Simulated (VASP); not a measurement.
# NbH2: single point with r2SCAN

NbH2:

```
Nb H
1.0
    -2.33433    4.63590    2.35846
     2.27272    0.01629    2.26428
     2.30948    2.31577   -0.02048
Nb H
2 4
Cartesian
  2.2042 6.9112 4.5898
  2.3385 4.6706 2.4743
  1.0503 1.1712 1.0186
  1.1066 3.4684 3.4777
  1.3036 3.5188 1.3175
  1.1959 5.7847 3.5276
```

| Quantity | Value |
| --- | --- |
| Program | VASP 6.6.1 |
| Task | single point |
| Functional | r2SCAN |
| Potentials or basis | VASP PAW PBE potentials, release 64 (Nb_sv, H) |
| Cutoff | 550 eV |
| k mesh | 4 × 7 × 7, shifted |
| Occupations | fermi-dirac, width 0.0171 eV |
| Spin | collinear spin, zero start |
| Starting moments | [0.0, 0.0, 0.0, 0.0, 0.0, 0.0] μB |

| Quantity | Value |
| --- | --- |
| Pressure | -5.3 GPa |
| Largest force | 1.138 eV/Å |
| Band gap on the k mesh | zero (filled and empty bands overlap) |
| Net moment | 0.00 μB per cell |
| Valence electrons inside the program's atomic spheres | Nb 10.62, 10.63; H 0.59, 0.61 (each value once) |

Forces in eV/Å, atoms in the order of the input:
```
Nb   0.555  0.632  0.425
Nb  -0.190 -0.499 -1.004
H    0.305  0.012  0.658
H    0.526  0.482  0.599
H   -0.518 -0.375 -0.340
H   -0.678 -0.251 -0.339
```

Stress tensor (GPa, compression positive):
```
-5.68  4.33  4.15
 4.33 -5.34  4.66
 4.15  4.66 -4.95
```

Levels at points of the mesh, in eV from the Fermi level:
Spin up:
```tsv
k point	band 12	band 13	band 14	band 15	band 16	band 17	band 18	band 19
(0.00, 0.00, 0.50)	-5.38	-4.29	-1.39	-0.85	2.43	2.52	2.73	2.77
(0.50, 0.00, 0.50)	-6.18	-2.95	-2.51	0.29	0.73	2.68	2.71	2.77
```
Spin down:
```
           k point  band 12  band 13  band 14  band 15  band 16  band 17  band 18  band 19
(0.00, 0.00, 0.50)    -5.38    -4.29    -1.39    -0.85     2.43     2.52     2.73     2.77
(0.50, 0.00, 0.50)    -6.18    -2.95    -2.51     0.29     0.73     2.68     2.71     2.77
```

Wall time 31 min on 1 thread of Intel Xeon 8259CL (shared host), peak memory 0.37 GiB.

Caveat: the cell stands under tension; the PAW data sets were made with another functional, which shifts forces and pressure a little.
